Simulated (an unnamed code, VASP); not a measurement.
Two plane-wave programs on SiC

```
Si C
1.0
     4.35629    0.00000    0.00000
     0.00000   -4.35629    0.00000
     0.00000    0.00000   -4.35629
Si C
4 4
Direct
  0.01060 0.01060 0.01060
  0.50000 0.50000 0.00000
  0.50000 0.00000 0.50000
  0.00000 0.50000 0.50000
  0.75000 0.75000 0.75000
  0.25000 0.25000 0.75000
  0.25000 0.75000 0.25000
  0.75000 0.25000 0.25000
```

Alike in both runs: task single point; functional r2SCAN; k mesh 6 × 6 × 6; occupations gaussian, width 0.05 eV; no spin polarisation.

|  | VASP | unnamed code |
| --- | --- | --- |
| version | VASP 6.6.1 | unnamed code |
| potentials or method | VASP PAW PBE potentials, release 64 (Si, C) | scalar-relativistic, plane waves, PAW |
| plane-wave cutoff (eV) | 520 | 500 |
| valence electrons in the cell | 32 | 32 |

```tsv
	VASP	unnamed code	unnamed code less VASP
gap on the k mesh at the Fermi level (eV)	1.33	1.32	-0.010
least direct gap on the mesh (eV)	1.33	1.32	-0.010
pressure (GPa)	0.0	0.2	+0.19
traceless stress, the component that is largest in VASP (GPa)	0.52	0.53	+0.005
rms of the force components (eV/Å)	0.453	0.454	+0.0009
```

VASP's potentials were made for PBE, not for r2SCAN. Atom by atom the forces differ by 0.001 eV/Å (rms over components). The functional is the same, so the differences come from potentials, cutoffs and numerics.

Run times:

|  | VASP | unnamed code |
| --- | --- | --- |
| wall time | not given | 15 s |
| run on | 1 core | 1 thread |
| processor | Intel Xeon 6975P-C (Granite Rapids) | Intel Xeon Platinum 8259CL (Skylake/Cascade Lake) |
| launch command | `mpirun -np 1 vasp_std > vasp.out` | `dft run input.yaml --threads 1 --pin off --max-ram 2560MiB --backend cpu --events-out ev --progress --plain --runs-dir out` |

Each run was timed once on a host shared with other jobs, which can slow it. A time includes anything else that the run computed. The unnamed code was a development build.
